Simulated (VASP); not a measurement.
Here is a VASP 6.6.1 calculation.

INCAR

```
ALGO = Normal ; EDIFF = 1E-6
ENCUT = 400 ; GGA = PE
GGA_COMPAT = F ; ISIF = 2
ISMEAR = -1 ; LASPH = T
LCHARG = F ; LREAL = F
LWAVE = F ; NBANDS = 18
NELM = 120 ; NELMDL = -8
PREC = Accurate ; SIGMA = 0.02
```

File KPOINTS:

```
k-points
0
Gamma
  17 17 1
```

File POSCAR:

```
TaS2
1.0
    3.3376260316      0.0000000000      0.0000000000
   -1.6688130158      2.8904689317      0.0000000000
    0.0000000000      0.0000000000     18.1014127913
Ta S
1 2
Direct
    0.3333333300      0.6666666700      0.5000452900
    0.0000000000      0.0000000000      0.5851152569
    0.0000000000      0.0000000000      0.4143323000
```

Potentials or basis: VASP PAW PBE potentials, release 64 (Ta_pv, S).

Run with:

```bash
$ cat potpaw_PBE.64/Ta_pv/POTCAR potpaw_PBE.64/S/POTCAR > POTCAR
$ mpirun -np 1 vasp_std > vasp.out
```

Task: Predict the band gap on the k mesh.

Result: Zero (an odd number of electrons rules out a gap without spin polarisation).

Task: What does it give for the largest force?

Result: 0.395 eV/Å.

Forces on the atoms (eV/Å):
```
Ta   0.000  0.000 -0.132
S    0.000  0.000  0.395
S    0.000  0.000 -0.263
```

Caveat: there is no dipole correction, which matters where the two faces differ; spin-orbit coupling is left out, which moves the levels of the heavy elements; an odd number of electrons without spin polarisation forces a metal; a magnetic or distorted state may lie lower.

Time and hardware: the PBE single point behind this (3 atoms in its input) needed 1.7 min (wall time) on one MPI rank of Intel Xeon 8481C. The host was shared with other jobs.
